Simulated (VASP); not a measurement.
# Si7BO15 (a cell with a defect) in VASP: further runs

The runs below take Si7BO15 (a cell with a defect) through single point, with PBE, LDA.

All numbers are computed with VASP 6.6.1; they aren't measurements. Logs are shortened: lines on timing, memory, paths and dates and some standing lists are left out, and cuts for length are marked.

## Step 1: The cell of the first run

The cell holds a defect, 23 atoms: a = 8.726 Å, b = 8.726 Å, c = 7.186 Å, α = 65.69°, β = 65.69°, γ = 48.63°.

## Step 2: Single point, PBE

Contents of INCAR:

```
SYSTEM = Si7BO15
ALGO = Normal
EDIFF = 1E-6
ENCUT = 520
GGA = PE
GGA_COMPAT = .False.
ISIF = 2
ISMEAR = 0
LASPH = .True.
LCHARG = .False.
LREAL = .False.
LWAVE = .False.
NBANDS = 78
NELECT = 120.0
NELM = 120
PREC = Accurate
SIGMA = 0.01
```

Contents of KPOINTS:

```
Automatic mesh
0
Gamma
  1 1 1
  0.25 0.25 0.25
```

Contents of POSCAR:

```
Si7BO15
1.0
    0.0000000000      5.0813926894      7.0944098913
    5.0813926894      0.0000000000      7.0944098913
    5.0813926894      5.0813926894      0.0000000000
Si B O
7 1 15
Direct
    0.2317488253      0.2595047296      0.4685798112
    0.7499791885      0.7501646957      0.9853060699
    0.1188130069      0.6428209361      0.1017716030
    0.5995931046      0.1061109689      0.5872074553
    0.4174929236      0.8312742080      0.4039735630
    0.8893932236      0.3571483628      0.8767475291
    0.0296441126     -0.0169748188      0.2699153384
    0.4971872016      0.5542160123      0.7976883620
    0.0334199446      0.2923295140      0.6517188893
    0.5724873468      0.7582214676      0.1860607980
    1.0919577330      0.7768552895      0.2313213193
    0.3737173550      0.2863343998      0.5387587143
    0.9023820820      0.7726296264      1.0258533084
    0.1857960101      0.9199120044      0.3976686716
    0.6573188464      0.4247983035      0.9043144658
    0.0058749441      0.1582257992      0.0593638373
    0.5305219198      0.6311338088      0.5867101770
    0.4000964687      0.0196052063      0.4344750498
    0.8746016866      0.5498951493      0.8874406512
    0.3031402025      0.6023671439      0.8969168376
    0.7929456880      0.0909207757      0.4251659342
    0.1640016958      0.4233421008      0.2543186479
    0.6192998614      0.9618431117      0.8088880625
```

Potentials or basis: VASP PAW PBE potentials, release 64 (Si, B, O).

On the command line:

```console
$ cat potpaw_PBE.64/Si/POTCAR potpaw_PBE.64/B/POTCAR potpaw_PBE.64/O/POTCAR > POTCAR
$ mpirun -np 1 vasp_std > vasp.out
```

OUTCAR:

```text
SYSTEM = Si7BO15
   EDIFF = 1E-6
   ENCUT = 520
   GGA = PE
   ISIF = 2
   ISMEAR = 0
   LASPH = .True.
   LREAL = .False.
   NELECT = 120.0
   NELM = 120
   PREC = Accurate

 ion  position               nearest neighbor table
   1  0.232  0.260  0.469-  22 1.61   9 1.61  18 1.63  12 1.68   4 2.91   5 3.10   3 3.10   6 3.12

   2  0.750  0.750  0.985-  10 1.61  19 1.61  13 1.61  23 1.67   3 3.09   6 3.12   5 3.13
   3  0.119  0.643  0.102-  20 1.61  11 1.63  22 1.63  13 1.63   2 3.09   1 3.10
   4  0.600  0.106  0.587-  21 1.56  23 1.56  12 1.58   1 2.91
   5  0.417  0.831  0.404-  10 1.62  17 1.63  14 1.63  18 1.65   1 3.10   2 3.13   7 3.14
   6  0.889  0.357  0.877-   9 1.63  16 1.63  19 1.63  15 1.64   1 3.12   2 3.12
   7  0.030  0.983  0.270-  11 1.61  16 1.61  14 1.62  21 1.67   5 3.14
   8  0.497  0.554  0.798-  20 1.37  17 1.38  15 1.38
   9  0.033  0.292  0.652-   1 1.61   6 1.63
  10  0.572  0.758  0.186-   2 1.61   5 1.62
  11  0.092  0.777  0.231-   7 1.61   3 1.63
  12  0.374  0.286  0.539-   4 1.58   1 1.68
  13  0.902  0.773  0.026-   2 1.61   3 1.63
  14  0.186  0.920  0.398-   7 1.62   5 1.63
  15  0.657  0.425  0.904-   8 1.38   6 1.64
  16  0.006  0.158  0.059-   7 1.61   6 1.63
  17  0.531  0.631  0.587-   8 1.38   5 1.63
  18  0.400  0.020  0.434-   1 1.63   5 1.65
  19  0.875  0.550  0.887-   2 1.61   6 1.63
  20  0.303  0.602  0.897-   8 1.37   3 1.61
  21  0.793  0.091  0.425-   4 1.56   7 1.67
  22  0.164  0.423  0.254-   1 1.61   3 1.63
  23  0.619  0.962  0.809-   4 1.56   2 1.67

  LATTYP: Found a body centered tetragonal cell.
 ALAT       =     7.1861744571
 C/A-ratio  =     1.9744608021

  Lattice vectors:

 A1 = (  -5.0813926894,   0.0000000000,   7.0944098913)
 A2 = (   5.0813926894,   0.0000000000,   7.0944098913)
 A3 = (   0.0000000000,   5.0813926894,  -7.0944098913)

Analysis of symmetry for initial positions (statically):
=====================================================================
 Subroutine PRICEL returns:
 Original cell was already a primitive cell.

 Routine SETGRP: Setting up the symmetry group for a
 body centered tetragonal supercell.

 Subroutine GETGRP returns: Found  1 space group operations
 (whereof  1 operations were pure point group operations)
 out of a pool of 16 trial point group operations.

The static configuration has the point symmetry C_1 .

Analysis of symmetry for dynamics (positions and initial velocities):
=====================================================================
 Subroutine PRICEL returns:
 Original cell was already a primitive cell.

 Routine SETGRP: Setting up the symmetry group for a
 body centered tetragonal supercell.

 Subroutine GETGRP returns: Found  1 space group operations
 (whereof  1 operations were pure point group operations)
 out of a pool of 16 trial point group operations.

The dynamic configuration has the point symmetry C_1 .

 Subroutine INISYM returns: Found  1 space group operations
 (whereof  1 operations are pure point group operations),
 and found     1 'primitive' translations

----------------------------------------------------------------------------------------

                                     Primitive cell

  volume of cell :     366.3632

  direct lattice vectors                    reciprocal lattice vectors
     0.000000000  5.081392689  7.094409891    -0.098398221  0.098398221  0.070478025
     5.081392689  0.000000000  7.094409891     0.098398221 -0.098398221  0.070478025
     5.081392689  5.081392689  0.000000000     0.098398221  0.098398221 -0.070478025

  length of vectors
     8.726465686  8.726465686  7.186174457     0.155985806  0.155985806  0.155985806

  position of ions in fractional coordinates (direct lattice)
     0.231748825  0.259504730  0.468579811
     0.749979188  0.750164696  0.985306070
     0.118813007  0.642820936  0.101771603
     0.599593105  0.106110969  0.587207455
     0.417492924  0.831274208  0.403973563
     0.889393224  0.357148363  0.876747529
[... 15 lines left out ...]
     0.164001696  0.423342101  0.254318648
     0.619299861  0.961843112  0.808888063

  ion indices of the primitive-cell ions
   primitive index   ion index
                 1           1
                 2           2
                 3           3
                 4           4
                 5           5
                 6           6
[... 15 lines left out ...]
                22          22
                23          23

----------------------------------------------------------------------------------------

 KPOINTS: Automatic mesh

Automatic generation of k-mesh.
 Grid dimensions read from file:
 generate k-points for:    1    1    1

 Generating k-lattice:

  Cartesian coordinates                     Fractional coordinates (reciprocal lattice)
    -0.098398221  0.098398221  0.070478025     1.000000000  0.000000000  0.000000000
     0.098398221 -0.098398221  0.070478025     0.000000000  1.000000000  0.000000000
     0.098398221  0.098398221 -0.070478025    -0.000000000 -0.000000000  1.000000000

  Length of vectors
     0.155985806  0.155985806  0.155985806

  Shift w.r.t. Gamma in fractional coordinates (k-lattice)
     0.250000000  0.250000000  0.250000000

 Subroutine IBZKPT returns following result:
 ===========================================

 Found      4 irreducible k-points:

 Following reciprocal coordinates:
            Coordinates               Weight
  0.250000  0.250000  0.250000      2.000000
  0.250000  0.000000  0.000000      2.000000
  0.000000  0.000000 -0.250000      2.000000
  0.000000  0.250000  0.000000      2.000000
   k-points           NKPTS =      4   k-points in BZ     NKDIM =      4   number of bands    NBANDS=     78
   number of dos      NEDOS =    301   number of ions     NIONS =     23
   total plane-waves  NPLWV = 264600
   dimension x,y,z NGX =    70 NGY =   70 NGZ =   54
   dimension x,y,z NGXF=   140 NGYF=  140 NGZF=  108
   ions per type =               7   1  15
   NGX,Y,Z   is equivalent  to a cutoff of  13.34, 13.34, 12.49 a.u.
   NGXF,Y,Z  is equivalent  to a cutoff of  26.67, 26.67, 24.98 a.u.
 SYSTEM =  Si7BO15
   PREC   = accura    normal or accurate (medium, high low for compatibility)
   ISTART =      0    job   : 0-new  1-cont  2-samecut
   ICHARG =      2    charge: 1-file 2-atom 10-const
   ISPIN  =      1    spin polarized calculation?
   LNONCOLLINEAR =      F non collinear calculations
   LSORBIT =      F    spin-orbit coupling
   LASPH  =      T    aspherical Exc in radial PAW
   ENCUT  =  520.0 eV  38.22 Ry    6.18 a.u.  16.23 16.23 13.36*2*pi/ulx,y,z
   NELM   =    120;   NELMIN=  2; NELMDL= -5     # of ELM steps
   EDIFF  = 0.1E-05   stopping-criterion for ELM
   LREAL  =      F    real-space projection
   EDIFFG = 0.1E-04   stopping-criterion for IOM
   NSW    =      0    number of steps for IOM
   IBRION =     -1    ionic relax: 0-MD 1-quasi-New 2-CG
   NFREE  =      0    steps in history (QN), initial steepest desc. (CG)
   ISIF   =      2    stress and relaxation
   ISYM   =      2    0-nonsym 1-usesym 2-fastsym
   POTIM  = 0.5000    time-step for ionic-motion
   TEBEG  =    0.0;   TEEND  =   0.0 temperature during run
   PSTRESS=    0.0 pullay stress
   NELECT =     120.0000    total number of electrons
   NUPDOWN=      -1.0000    fix difference up-down
   EMIN   =  10.00;   EMAX   =-10.00  energy-range for DOS
   EFERMI =   0.00;   METHOD = LEGACY
   ISMEAR =     0;   SIGMA  =   0.01  broadening in eV -4-tet -1-fermi 0-gaus
   EFERMI_NEDOS =   21; number of points for ismear=-14 and -15
   IALGO  =     38    algorithm
   IMIX   =      4    mixing-type and parameters
     AMIX     =   0.40;   BMIX     =  1.00
     AMIX_MAG =   1.60;   BMIX_MAG =  1.00
  volume/ion in A,a.u.               =      15.93       107.49
  Fermi-wavevector in a.u.,A,eV,Ry     =   1.128491  2.132538 17.326900  1.273491
  Thomas-Fermi vector in A             =   2.265181
   LORBIT       =      0    0 simple, 1 ext, 2 COOP (PROOUT), +10 PAW based schemes
   GGA     = PE    functional components
   LHFCALC =     F    Hartree Fock is set to
   AEXX    =    0.0000 exact exchange contribution
   IVDW    =     0    specifies the selected vdW correction
   LEPSILON=     F    determine dielectric tensor
   LRPA    =     F    only Hartree local field effects (RPA)
 non-spin polarized calculation
 Gauss-broadening in eV      SIGMA  =   0.01
  energy-cutoff  :      520.00
  volume of cell :      366.36
 maximum number of plane-waves:      9873
 NGX is ok and might be reduce to    70

 number of electron     119.9999998 magnetization

 Free energy of the ion-electron system (eV)
  ---------------------------------------------------
  ext. energy  EPLUGINS =         0.00000000
  ---------------------------------------------------
  free energy    TOTEN  =      -181.73121055 eV

  energy without entropy =     -181.73121055  energy(sigma->0) =     -181.73121055

 E-fermi :  -0.7013     XC(G=0):  -7.7605

 val. band max:       -0.7636311955   @ k =   0.2500   0.2500   0.2500
 cond. band min:       3.7877734972   @ k =   0.0000   0.0000  -0.2500
 fundamental gap:      4.5514046927
 Fermi energy:        -0.7013056247

 k-point     1 :       0.2500    0.2500    0.2500
  band No.  band energies     occupation
      1     -20.3534      2.00000
      2     -19.7955      2.00000
      3     -19.6495      2.00000
      4     -19.5377      2.00000
      5     -19.2001      2.00000
      6     -19.1176      2.00000
[... 64 lines left out ...]
     71       8.5487      0.00000
     72       8.6398      0.00000

 k-point     2 :       0.2500    0.0000    0.0000
  band No.  band energies     occupation
      1     -20.3436      2.00000
      2     -19.8321      2.00000
      3     -19.6529      2.00000
      4     -19.5137      2.00000
      5     -19.2173      2.00000
      6     -19.1097      2.00000
[... 64 lines left out ...]
     71       8.5591      0.00000
     72       8.6726      0.00000

 k-point     3 :       0.0000    0.0000   -0.2500
  band No.  band energies     occupation
      1     -20.3459      2.00000
      2     -19.8135      2.00000
      3     -19.6796      2.00000
      4     -19.5000      2.00000
      5     -19.2266      2.00000
      6     -19.1008      2.00000
[... 64 lines left out ...]
     71       8.5420      0.00000
     72       8.7440      0.00000

 k-point     4 :       0.0000    0.2500    0.0000
  band No.  band energies     occupation
      1     -20.3547      2.00000
      2     -19.7823      2.00000
      3     -19.6504      2.00000
      4     -19.5590      2.00000
      5     -19.1933      2.00000
      6     -19.1063      2.00000
[... 64 lines left out ...]
     71       8.5600      0.00000
     72       8.7323      0.00000
 [bands above 72 left out]

------------------------ aborting loop because EDIFF is reached ----------------------------------------

  FORCE on cell =-STRESS in cart. coord.  units (eV):
  Direction    XX          YY          ZZ          XY          YZ          ZX
  --------------------------------------------------------------------------------------
  -------------------------------------------------------------------------------------
  Total       -5.9381701     -9.2361105     -6.0119357      0.3848600     -1.3327727     -0.8158634
  in kB      -25.9687729    -40.3913077    -26.2913642      1.6830678     -5.8284740     -3.5679295
  external PRESSURE =     -30.8838149 kB  Pullay stress =       0.0000000 kB

 VOLUME and BASIS-vectors are now :
 -----------------------------------------------------------------------------
  energy-cutoff  :      520.00
  volume of cell :      366.36
      direct lattice vectors                 reciprocal lattice vectors
     0.000000000  5.081392689  7.094409891    -0.098398221  0.098398221  0.070478025
     5.081392689  0.000000000  7.094409891     0.098398221 -0.098398221  0.070478025
     5.081392689  5.081392689  0.000000000     0.098398221  0.098398221 -0.070478025

 POSITION                                       TOTAL-FORCE (eV/Angst)
 -----------------------------------------------------------------------------------
      3.69968      3.55864      3.48515        -0.000926     -0.007593      0.006881
      8.81861      8.81767     10.64264         0.021423     -0.034096      0.020043
      3.78357      1.12088      5.40334        -0.009628     -0.009921      0.000250
      3.52302      6.03060      5.00655        -0.007137     -0.001374      0.020206
      6.27678      4.17419      8.85927        -0.009200      0.021889      0.002169
      6.26991      8.97445      8.84348        -0.021069      0.025331     -0.005968
[... 15 lines left out ...]
      3.44346      2.12565      4.16686         0.009861     -0.005525      0.006636
      8.99778      7.25718     11.21728        -0.002430      0.058851     -0.028772
 -----------------------------------------------------------------------------------
    total drift:                               -0.001270      0.000294      0.000161

  FREE ENERGIE OF THE ION-ELECTRON SYSTEM (eV)
  ---------------------------------------------------
  free  energy   TOTEN  =      -181.7312105514 eV

  energy  without entropy=     -181.7312105514  energy(sigma->0) =     -181.73121055
```

Wall time 3.6 min (1 thread of Intel Xeon 8481C, shared host); peak memory 0.6 GiB.

What came out:

| Property | Result |
| --- | --- |
| Free energy | -181.7312 eV |
| Largest force | 0.066 eV/Å |

Forces in eV/Å, atoms in the order of the input:
```
Si  -0.001 -0.008  0.007
Si   0.021 -0.034  0.020
Si  -0.010 -0.010  0.000
Si  -0.007 -0.001  0.020
Si  -0.009  0.022  0.002
Si  -0.021  0.025 -0.006
Si   0.038  0.006 -0.004
B    0.000 -0.019 -0.020
O    0.011  0.011  0.006
O    0.010  0.001  0.007
O   -0.009 -0.016  0.006
O    0.014 -0.050 -0.016
O    0.004  0.006 -0.011
O   -0.018  0.007  0.004
O   -0.006  0.031  0.020
O    0.000 -0.024 -0.009
O    0.008 -0.027  0.002
O   -0.011  0.000 -0.010
O   -0.003 -0.005 -0.010
O    0.012  0.019 -0.010
O   -0.031  0.012  0.024
O    0.010 -0.006  0.007
O   -0.002  0.059 -0.029
```

Caveat: the cell carries a net charge on a neutralising background, which shifts energy and pressure; the cell is charged against a uniform background, so pressure and absolute levels hang on convention.

(Part 1 of 2 ends here.)
